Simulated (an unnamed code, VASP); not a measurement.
## Two plane-wave programs on Sr

File INCAR:

```
PREC = Accurate
ENCUT = 500
EDIFF = 1E-6
ISMEAR = -1
SIGMA = 0.03
LREAL = False
LASPH = True
NELM = 120
ALGO = Normal
ISIF = 2
LWAVE = False
LCHARG = True
LELF = True
LVHAR = True
NBANDS = 11
GGA_COMPAT = False
```

The input KPOINTS:

```
Automatic mesh
0
Gamma
  9 9 9
```

POSCAR

```
Sr
1.0
    0.0000000000      2.9028949114      2.9028949114
    2.9028949114      0.0000000000      2.9028949114
    2.9028949114      2.9028949114      0.0000000000
Sr
1
Direct
    0.0000000000      0.0000000000      0.0000000000
```

Input for the unnamed code:

```yaml
crystal:
  lattice:
    - [0.0, 2.9028949114, 2.9028949114]
    - [2.9028949114, 0.0, 2.9028949114]
    - [2.9028949114, 2.9028949114, 0.0]
  atoms:
    - { symbol: Sr, position: [0.0, 0.0, 0.0] }
hamiltonian:
  xc: lda
  pseudopotentials:
    kind: paw
    paw:
      Sr: "pseudopotentials/Sr.paw"
basis:
  ecutwfc: 420
  fft_grid_basis: typed
kpoints:
  mp_grid: { grid: [9, 9, 9], shift: [0, 0, 0] }
magnetization:
  spin_polarized: false
scf:
  occupations: { method: fermi_dirac, width: 0.03 }
  lower_state_search: "off"
output:
  stress: true
```

Alike in both runs: task single point; functional LDA; k mesh 9 × 9 × 9; occupations fermi-dirac, width 0.03 eV; no spin polarisation.

|  | VASP | unnamed code |
| --- | --- | --- |
| version | VASP 6.6.1 | unnamed code |
| potentials or method | VASP PAW LDA potentials, release 64 (Sr_sv), cutoff 500 eV | plane waves (420 eV) with PAW, scalar-relativistic |
| valence electrons in the cell | 10 | 10 |

|  | VASP | unnamed code | unnamed code less VASP |
| --- | --- | --- | --- |
| pressure (GPa) | 0.0 | 0.0 | 0.00 |

LDA's correlation is that of Perdew and Zunger in VASP and of Perdew and Wang (1992) in the unnamed code.

How long it took:

|  | unnamed code | VASP |
| --- | --- | --- |
| wall time | 0.66 s | not given |
| run on | 2 threads | 1 core |
| processor | Arm Neoverse V1 | Intel Xeon 6975P-C (Granite Rapids) |
| launch command | `dft run input.yaml --threads 2 --pin off --max-ram 5120MiB --backend cpu --events-out ev --progress --plain --runs-dir out` | `mpirun -np 1 vasp_std > vasp.out` |

Each run was timed once on a shared host, so it is rough. A run may also have computed things that aren't shown. The unnamed code was a development build.
